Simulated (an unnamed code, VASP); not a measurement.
## One calculation of Pb, two programs

```
CELL_PARAMETERS angstrom
3.53731 0.00000 0.00000
-1.76866 3.06340 0.00000
0.00000 0.00000 11.48216
ATOMIC_POSITIONS crystal
Pb 0.00000 0.00000 0.00000
Pb 0.00000 0.00000 0.50000
Pb 0.33333 0.66667 0.25000
Pb 0.66667 0.33333 0.75000
```

Alike in both runs: task single point; functional PBEsol; k mesh 12 × 12 × 4; occupations fermi-dirac, width 0.1 eV; no spin polarisation.

|  | VASP | unnamed code |
| --- | --- | --- |
| version | VASP 6.6.1 | unnamed code |
| potentials or method | VASP PAW PBE potentials, release 64 (Pb_d) | plane waves (420 eV) with PAW, scalar-relativistic |
| plane-wave cutoff (eV) | 520 | 420 |
| valence electrons in the cell | 56 | 56 |

```csv
,VASP,unnamed code,unnamed code less VASP
pressure (GPa),-1.6,-1.6,+0.08
"traceless stress, the component that is largest in VASP (GPa)",0.21,0.21,+0.003
```

VASP's potentials were made for PBE, not for PBEsol, and the unnamed code warns of the same on its side.

Spin-orbit coupling is off throughout.
